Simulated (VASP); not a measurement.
Wanted: the native input for a VASP 6.6.1 run.

* Task: single point
* Functional: LDA
* Potentials or basis: VASP PAW LDA potentials, release 64 (Nb_sv)
* Cutoff: 520 eV
* k mesh: 22 × 22 × 22
* Occupations: gaussian, width 0.15 eV
* Spin: no spin polarisation
* Dipole correction: no
* Further INCAR settings: ALGO = Fast; EDIFF = 1e-06; NBANDS = 12

The structure of Nb lies in POSCAR:

```
Nb
1.0
   -1.5658369003      1.5658369003      1.8790042803
    1.5658369003     -1.5658369003      1.8790042803
    1.5658369003      1.5658369003     -1.8790042803
Nb
1
Direct
    0.0000000000      0.0000000000      0.0000000000
```

This cell differs from its parent crystal: ratio of the length along z to the lengths across it x 1.2, volume and fractional coordinates fixed.

The input as run:

INCAR

```
SYSTEM = Nb
ALGO = Fast ; EDIFF = 1E-6
ENCUT = 520 ; ISIF = 2
ISMEAR = 0 ; LASPH = .TRUE.
LCHARG = .FALSE. ; LREAL = .FALSE.
LWAVE = .FALSE. ; NBANDS = 12
NELM = 80 ; PREC = Accurate
SIGMA = 0.15
```

KPOINTS

```
k-points
0
G
  22 22 22
  0 0 0
```

Potentials or basis: VASP PAW LDA potentials, release 64 (Nb_sv).

The run is started by

```sh
$ cat potpaw_LDA.64/Nb_sv/POTCAR > POTCAR
$ mpirun -np 1 vasp_std > vasp.out
```

Results of the run:

The pressure is -10.0 GPa and the band gap on the k mesh is zero (an odd number of electrons rules out a gap without spin polarisation).

Caveat: the stress differs along the axes, from -22 to -4 GPa.

Wall time 2.4 min on 1 thread of Intel(R) Xeon(R) 6975P-C (Granite Rapids), on a shared host, peak memory 0.28 GiB.
